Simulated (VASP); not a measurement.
# Zr3O (P6_322) in VASP: notebook

Runs on Zr3O. Level: r2SCAN. Tasks: relaxation of cell and atoms, relaxation of the atoms.

All numbers are computed with VASP 6.6.1; they aren't measurements. Logs are shortened: lines on timing, memory, paths and dates and some standing lists are left out, and cuts for length are marked.

## (1) The cell of the first run

The structure is hexagonal, space group P6_322 (No. 182). The conventional cell has a = 5.617 Å, b = 5.617 Å, c = 5.185 Å, α = 90.00°, β = 90.00°, γ = 120.00°. Within 3.0 Å of Zr (site symmetry 2) lie 2 O at 2.28 Å. Within 3.0 Å of O (site symmetry 32) lie 6 Zr at 2.28 Å.

## (2) Relaxation of cell and atoms, r2SCAN

Contents of POSCAR:

```
Zr3O
1.0
    5.6172000000      0.0000000000      0.0000000000
   -2.8086000000      4.8646379000      0.0000000000
    0.0000000000      0.0000000000      5.1850000000
Zr O
6 2
Direct
    0.3333000000      0.0000000000      0.0000000000
    0.3333000000      0.3333000000      0.5000000000
    0.0000000000      0.3333000000      0.0000000000
    0.6667000000      0.0000000000      0.5000000000
    0.6667000000      0.6667000000      0.0000000000
    0.0000000000      0.6667000000      0.5000000000
    0.3333333300      0.6666666700      0.2500000000
    0.6666666700      0.3333333300      0.7500000000
```

Contents of INCAR.step1:

```
PREC = Accurate
ENCUT = 600
ISMEAR = -1
SIGMA = 0.1
LREAL = False
LASPH = True
NELM = 100
GGA = PE
ALGO = Normal
EDIFF = 1E-4
LWAVE = True
LCHARG = False
KPAR = 4
```

Contents of INCAR.step2:

```
PREC = Accurate
ENCUT = 600
EDIFF = 1E-7
ISMEAR = -1
SIGMA = 0.1
LREAL = False
LASPH = True
NELM = 100
ALGO = Normal
ISIF = 3
LWAVE = False
LCHARG = False
METAGGA = R2SCAN
LMIXTAU = True
IBRION = 2
NSW = 80
EDIFFG = -0.01
ISTART = 1
KPAR = 4
```

Contents of KPOINTS:

```
regular mesh
0
Gamma
  7 7 6
```

Potentials or basis: VASP PAW PBE potentials, release 64 (Zr_sv, O).

Command:

```console
cat potpaw_PBE.64/Zr_sv/POTCAR potpaw_PBE.64/O/POTCAR > POTCAR
cp INCAR.step1 INCAR
mpirun -np 4 vasp_std > vasp.out
cp INCAR.step2 INCAR
mpirun -np 4 vasp_std > vasp.out
```

OUTCAR:

```text
PREC = Accurate
   ENCUT = 600
   EDIFF = 1E-7
   ISMEAR = -1
   LREAL = False
   LASPH = True
   NELM = 100
   ISIF = 3
   METAGGA = R2SCAN
   IBRION = 2
   NSW = 80
   EDIFFG = -0.01
   ISTART = 1

 ion  position               nearest neighbor table
   1  0.333  0.000  0.000-   7 2.28   8 2.28   2 3.20   6 3.20   2 3.20   6 3.20   4 3.20   4 3.20
                             3 3.24   5 3.24   5 3.24   3 3.24   3 3.24   5 3.24
   2  0.333  0.333  0.500-   8 2.28   7 2.28   3 3.20   3 3.20   1 3.20   1 3.20   5 3.20   5 3.20
                             4 3.24   6 3.24   4 3.24   6 3.24   6 3.24   4 3.24
   3  0.000  0.333  0.000-   8 2.28   7 2.28   2 3.20   2 3.20   4 3.20   4 3.20   6 3.20   6 3.20
                             1 3.24   5 3.24   1 3.24   5 3.24   5 3.24   1 3.24
   4  0.667  0.000  0.500-   8 2.28   7 2.28   3 3.20   5 3.20   3 3.20   5 3.20   1 3.20   1 3.20
                             6 3.24   2 3.24   2 3.24   6 3.24   2 3.24   6 3.24
   5  0.667  0.667  0.000-   7 2.28   8 2.28   6 3.20   6 3.20   4 3.20   4 3.20   2 3.20   2 3.20
                             1 3.24   3 3.24   1 3.24   3 3.24   3 3.24   1 3.24
   6  0.000  0.667  0.500-   7 2.28   8 2.28   5 3.20   5 3.20   1 3.20   1 3.20   3 3.20   3 3.20
                             4 3.24   2 3.24   4 3.24   2 3.24   2 3.24   4 3.24
   7  0.333  0.667  0.250-   6 2.28   1 2.28   4 2.28   3 2.28   5 2.28   2 2.28
   8  0.667  0.333  0.750-   3 2.28   4 2.28   1 2.28   6 2.28   2 2.28   5 2.28

  LATTYP: Found a hexagonal cell.
 ALAT       =     5.6172000000
 C/A-ratio  =     0.9230577512

  Lattice vectors:

 A1 = (   5.6172000000,   0.0000000000,   0.0000000000)
 A2 = (  -2.8086000000,   4.8646379000,   0.0000000000)
 A3 = (   0.0000000000,   0.0000000000,   5.1850000000)

Analysis of symmetry for initial positions (statically):
=====================================================================
 Subroutine PRICEL returns:
 Original cell was already a primitive cell.

 Routine SETGRP: Setting up the symmetry group for a
 hexagonal supercell.

 Subroutine GETGRP returns: Found 12 space group operations
 (whereof  6 operations were pure point group operations)
 out of a pool of 24 trial point group operations.

The static configuration has the point symmetry D_3 .
 The point group associated with its full space group is D_6 .

Analysis of symmetry for dynamics (positions and initial velocities):
=====================================================================
 Subroutine PRICEL returns:
 Original cell was already a primitive cell.

 Routine SETGRP: Setting up the symmetry group for a
 hexagonal supercell.

 Subroutine GETGRP returns: Found 12 space group operations
 (whereof  6 operations were pure point group operations)
 out of a pool of 24 trial point group operations.

The dynamic configuration has the point symmetry D_3 .
 The point group associated with its full space group is D_6 .

 Subroutine INISYM returns: Found 12 space group operations
 (whereof  6 operations are pure point group operations),
 and found     1 'primitive' translations

----------------------------------------------------------------------------------------

                                     Primitive cell

  volume of cell :     141.6835

  direct lattice vectors                    reciprocal lattice vectors
     5.617200000  0.000000000  0.000000000     0.178024639  0.102782573  0.000000000
    -2.808600000  4.864637900  0.000000000     0.000000000  0.205565146  0.000000000
     0.000000000  0.000000000  5.185000000     0.000000000  0.000000000  0.192864031

  length of vectors
     5.617200000  5.617200002  5.185000000     0.205565146  0.205565146  0.192864031

  position of ions in fractional coordinates (direct lattice)
     0.333300000  0.000000000  0.000000000
     0.333300000  0.333300000  0.500000000
     1.000000000  0.333300000  0.000000000
     0.666700000  0.000000000  0.500000000
     0.666700000  0.666700000  0.000000000
     1.000000000  0.666700000  0.500000000
     0.333333330  0.666666670  0.250000000
     0.666666670  0.333333330  0.750000000

  ion indices of the primitive-cell ions
   primitive index   ion index
                 1           1
                 2           2
                 3           3
                 4           4
                 5           5
                 6           6
                 7           7
                 8           8

----------------------------------------------------------------------------------------

 KPOINTS: regular mesh

Automatic generation of k-mesh.
 Grid dimensions read from file:
 generate k-points for:    7    7    6

 Generating k-lattice:

  Cartesian coordinates                     Fractional coordinates (reciprocal lattice)
     0.025432091  0.014683225  0.000000000     0.142857143 -0.000000000  0.000000000
     0.000000000  0.029366449  0.000000000     0.000000000  0.142857143  0.000000000
     0.000000000  0.000000000  0.032144005     0.000000000  0.000000000  0.166666667

  Length of vectors
     0.029366449  0.029366449  0.032144005

  Shift w.r.t. Gamma in fractional coordinates (k-lattice)
     0.000000000  0.000000000  0.000000000

 Subroutine IBZKPT returns following result:
 ===========================================

 Found     32 irreducible k-points:

 Following reciprocal coordinates:
            Coordinates               Weight
  0.000000  0.000000  0.000000      1.000000
  0.142857  0.000000  0.000000      6.000000
  0.285714 -0.000000  0.000000      6.000000
  0.428571 -0.000000  0.000000      6.000000
  0.142857  0.142857  0.000000      6.000000
  0.285714  0.142857  0.000000     12.000000
[... 16 lines left out ...]
  0.428571  0.142857  0.333333     12.000000
  0.285714  0.285714  0.333333     12.000000
 [... further k-points ...]
   k-points           NKPTS =     32   k-points in BZ     NKDIM =     32   number of bands    NBANDS=     50
   number of dos      NEDOS =    301   number of ions     NIONS =      8
   total plane-waves  NPLWV =  96768
   dimension x,y,z NGX =    48 NGY =   48 NGZ =   42
   dimension x,y,z NGXF=    96 NGYF=   96 NGZF=   84
   ions per type =               6   2
   NGX,Y,Z   is equivalent  to a cutoff of  14.21, 14.21, 13.47 a.u.
   NGXF,Y,Z  is equivalent  to a cutoff of  28.41, 28.41, 26.93 a.u.
 SYSTEM =  unknown system
   PREC   = accura    normal or accurate (medium, high low for compatibility)
   ISTART =      1    job   : 0-new  1-cont  2-samecut
   ICHARG =      0    charge: 1-file 2-atom 10-const
   ISPIN  =      1    spin polarized calculation?
   LNONCOLLINEAR =      F non collinear calculations
   LSORBIT =      F    spin-orbit coupling
   LASPH  =      T    aspherical Exc in radial PAW
   ENCUT  =  600.0 eV  44.10 Ry    6.64 a.u.  11.22 11.22 10.36*2*pi/ulx,y,z
   NELM   =    100;   NELMIN=  2; NELMDL=  0     # of ELM steps
   EDIFF  = 0.1E-06   stopping-criterion for ELM
   LREAL  =      F    real-space projection
   EDIFFG = -.1E-01   stopping-criterion for IOM
   NSW    =     80    number of steps for IOM
   IBRION =      2    ionic relax: 0-MD 1-quasi-New 2-CG
   NFREE  =      1    steps in history (QN), initial steepest desc. (CG)
   ISIF   =      3    stress and relaxation
   ISYM   =      2    0-nonsym 1-usesym 2-fastsym
   POTIM  = 0.5000    time-step for ionic-motion
   TEBEG  =    0.0;   TEEND  =   0.0 temperature during run
   PSTRESS=    0.0 pullay stress
   NELECT =      84.0000    total number of electrons
   NUPDOWN=      -1.0000    fix difference up-down
   EMIN   =  10.00;   EMAX   =-10.00  energy-range for DOS
   EFERMI =   0.00;   METHOD = LEGACY
   ISMEAR =    -1;   SIGMA  =   0.10  broadening in eV -4-tet -1-fermi 0-gaus
   EFERMI_NEDOS =   21; number of points for ismear=-14 and -15
   IALGO  =     38    algorithm
   IMIX   =      4    mixing-type and parameters
     AMIX     =   0.40;   BMIX     =  1.00
     AMIX_MAG =   1.60;   BMIX_MAG =  1.00
  volume/ion in A,a.u.               =      17.71       119.52
  Fermi-wavevector in a.u.,A,eV,Ry     =   1.375292  2.598925 25.734436  1.891428
  Thomas-Fermi vector in A             =   2.500641
   LORBIT       =      0    0 simple, 1 ext, 2 COOP (PROOUT), +10 PAW based schemes
   METAGGA = R2SCAN    functional components
   LHFCALC =     F    Hartree Fock is set to
   AEXX    =    0.0000 exact exchange contribution
   IVDW    =     0    specifies the selected vdW correction
   LEPSILON=     F    determine dielectric tensor
   LRPA    =     F    only Hartree local field effects (RPA)
 conjugate gradient relaxation of ions
 non-spin polarized calculation
  energy-cutoff  :      600.00
  volume of cell :      141.68
 maximum number of plane-waves:      4761
 NGX is ok and might be reduce to    48

--------------------------------------- Ionic step        1  -------------------------------------------

 number of electron      84.0000005 magnetization

 Free energy of the ion-electron system (eV)
  ---------------------------------------------------
  ext. energy  EPLUGINS =         0.00000000
  ---------------------------------------------------
  free energy    TOTEN  =      -160.72895748 eV

  energy without entropy =     -160.57615754  energy(sigma->0) =     -160.65255751

------------------------ aborting loop because EDIFF is reached ----------------------------------------

  FORCE on cell =-STRESS in cart. coord.  units (eV):
  Direction    XX          YY          ZZ          XY          YZ          ZX
  --------------------------------------------------------------------------------------
  -------------------------------------------------------------------------------------
  Total        1.2460505      1.2460505      1.2134358      0.0000000      0.0000000     -0.0000000
  in kB       14.0905216     14.0905216     13.7217094      0.0000000      0.0000000     -0.0000000
  external PRESSURE =      13.9675842 kB  Pullay stress =       0.0000000 kB
[... 237 lines left out ...]
  energy  without entropy=     -160.6339851303  energy(sigma->0) =     -160.72023252

--------------------------------------- Ionic step        7  -------------------------------------------

 number of electron      84.0000005 magnetization

 Free energy of the ion-electron system (eV)
  ---------------------------------------------------
  ext. energy  EPLUGINS =         0.00000000
  ---------------------------------------------------
  free energy    TOTEN  =      -160.80664433 eV

  energy without entropy =     -160.63401830  energy(sigma->0) =     -160.72033131

 E-fermi :   9.6019     XC(G=0): -12.3151

 val. band max:        9.5928357263   @ k =   0.1429   0.0000   0.3333
 cond. band min:       9.6037329616   @ k =   0.0000   0.0000   0.3333
 fundamental gap:      0.0108972353
 Fermi energy:         9.6018955567

 k-point     1 :       0.0000    0.0000    0.0000
  band No.  band energies     occupation
      1     -41.0783      2.00000
      2     -40.9228      2.00000
      3     -40.9110      2.00000
      4     -40.9110      2.00000
      5     -40.8961      2.00000
      6     -40.8961      2.00000
[... 1261 lines left out ...]
     49      11.8286      0.00000
     50      12.4155      0.00000

 [... further k-points ...]
[... 5 lines left out ...]
  --------------------------------------------------------------------------------------
  -------------------------------------------------------------------------------------
  Total        0.0342104      0.0342104     -0.0207493      0.0000000      0.0000000      0.0000000
  in kB        0.3810785      0.3810785     -0.2311320      0.0000000      0.0000000      0.0000000
  external PRESSURE =       0.1770083 kB  Pullay stress =       0.0000000 kB
[... 23 lines left out ...]
  FREE ENERGIE OF THE ION-ELECTRON SYSTEM (eV)
  ---------------------------------------------------
  free  energy   TOTEN  =      -160.8066443321 eV

  energy  without entropy=     -160.6340182969  energy(sigma->0) =     -160.72033131

 reached required accuracy - stopping structural energy minimisation
```

It took 25 min on 4 MPI ranks of Intel Xeon Platinum 8488C (Sapphire Rapids), shared host; peak memory 0.48 GiB.

What came out:

* Free energy: -160.8066 eV
* Relaxed volume: 17.98 Å³/atom
* Relaxed cell: a = 5.650 Å, b = 5.650 Å, c = 5.202 Å, α = 90.00°, β = 90.00°, γ = 120.00°
* Space group after relaxing (to 0.1 Å): P6_322 (No. 182)
* Energy gained by relaxing: 9.7 meV/atom
* Ionic steps: 7
* Pressure after relaxing: 0.0 GPa
* Largest force after relaxing: 0.005 eV/Å
* Band gap on the k mesh: zero (bands 42 and 43 overlap by 0.88 eV)

Forces on the atoms (eV/Å):
```
Zr  -0.005  0.000  0.000
Zr  -0.002 -0.004  0.000
Zr   0.002 -0.004  0.000
Zr   0.005  0.000  0.000
Zr   0.002  0.004  0.000
Zr  -0.002  0.004  0.000
O    0.000  0.000  0.000
O    0.000  0.000  0.000
```

The path:
```csv
step,energy change (eV),largest force (eV/Å),pressure (GPa),volume (Å³)
1,0.0000,0.5924,1.40,141.68
2,-0.0669,0.1911,-1.29,144.87
3,-0.0671,0.1699,-1.43,145.06
4,-0.0688,0.1472,1.46,142.62
5,-0.0775,0.0056,0.05,143.78
6,-0.0775,0.0024,0.08,143.75
7,-0.0777,0.0050,0.02,143.83
```

Final structure:
```
Zr O
1.0
     5.65036    0.00000    0.00000
    -2.82518    4.89335    0.00000
     0.00000    0.00000    5.20202
Zr O
6 2
Direct
  0.34042 0.00000 0.00000
  0.34042 0.34042 0.50000
  0.00000 0.34042 0.00000
  0.65958 0.00000 0.50000
  0.65958 0.65958 0.00000
  0.00000 0.65958 0.50000
  0.33333 0.66667 0.25000
  0.66667 0.33333 0.75000
```

Caveat: the PAW data sets were made with another functional, which shifts forces and pressure a little. Zero-point motion and thermal expansion aren't in these numbers.

## (3) Relaxation of the atoms, r2SCAN

This run uses another cell than the first one, of 16.90 Å³/atom.

Contents of POSCAR:

```
Zr3O
1.0
    5.5363434800      0.0000000000      0.0000000000
   -2.7681717400      4.7946141000      0.0000000000
    0.0000000000      0.0000000000      5.0939846600
Zr O
6 2
Direct
    0.3404985600      0.0000000000      0.0000000000
    0.3404985600      0.3404985600      0.5000000000
    0.0000000000      0.3404985600      0.0000000000
    0.6595014400      0.0000000000      0.5000000000
    0.6595014400      0.6595014400      0.0000000000
    0.0000000000      0.6595014400      0.5000000000
    0.3333333300      0.6666666700      0.2500000000
    0.6666666700      0.3333333300      0.7500000000
```

Contents of INCAR.step1:

```
PREC = Accurate
ENCUT = 520
ISMEAR = -1
SIGMA = 0.1
LREAL = False
LASPH = True
NELM = 60
GGA = PE
ALGO = Normal
EDIFF = 1E-4
LWAVE = True
LCHARG = False
KPAR = 4
```

Contents of INCAR.step2:

```
PREC = Accurate
ENCUT = 520
EDIFF = 1E-6
ISMEAR = -1
SIGMA = 0.1
LREAL = False
LASPH = True
NELM = 60
ALGO = Normal
ISIF = 2
LWAVE = False
LCHARG = False
METAGGA = R2SCAN
LMIXTAU = True
IBRION = 2
NSW = 50
EDIFFG = -0.01
ISTART = 1
KPAR = 4
```

Contents of KPOINTS:

```
regular mesh
0
Gamma
  7 7 7
```

Potentials or basis: VASP PAW PBE potentials, release 64 (Zr_sv, O).

Command:

```console
cat potpaw_PBE.64/Zr_sv/POTCAR potpaw_PBE.64/O/POTCAR > POTCAR
cp INCAR.step1 INCAR
mpirun -np 4 vasp_std > vasp.out
cp INCAR.step2 INCAR
mpirun -np 4 vasp_std > vasp.out
```

Run time: 9.8 min. Hardware: 4 MPI ranks of Intel Xeon Platinum 8488C (Sapphire Rapids), shared host; peak memory 0.38 GiB.

Results (log left out):

```
Free energy               : -160.5563 eV
Energy gained by relaxing : 1.5 meV/atom
Ionic steps               : 3
Pressure after relaxing   : 9.8 GPa
Band gap on the k mesh    : zero (bands 42 and 43 overlap by 0.80 eV)
```

Stress tensor (GPa, compression positive):
```
9.78 0.00 0.00
0.00 9.78 0.00
0.00 0.00 9.88
```

The path:
| step | energy change (eV) | largest force (eV/Å) | pressure (GPa) |
| --- | --- | --- | --- |
| 1 | 0.0000 | 0.2697 | 10.27 |
| 2 | -0.0120 | 0.0351 | 9.87 |
| 3 | -0.0122 | 0.0008 | 9.81 |

Final structure:
```
Zr O
1.0
     5.53634    0.00000    0.00000
    -2.76817    4.79461    0.00000
     0.00000    0.00000    5.09398
Zr O
6 2
Direct
  0.33780 0.00000 0.00000
  0.33780 0.33780 0.50000
  0.00000 0.33780 0.00000
  0.66220 0.00000 0.50000
  0.66220 0.66220 0.00000
  0.00000 0.66220 0.50000
  0.33333 0.66667 0.25000
  0.66667 0.33333 0.75000
```

Levels at points of the mesh, in eV from the Fermi level:
```tsv
k point	band 40	band 41	band 42	band 43	band 44	band 45
(0.00, 0.00, 0.00)	-1.15	0.14	0.72	0.72	0.92	0.94
```

Caveat: the PAW data sets were made with another functional, which shifts forces and pressure a little.
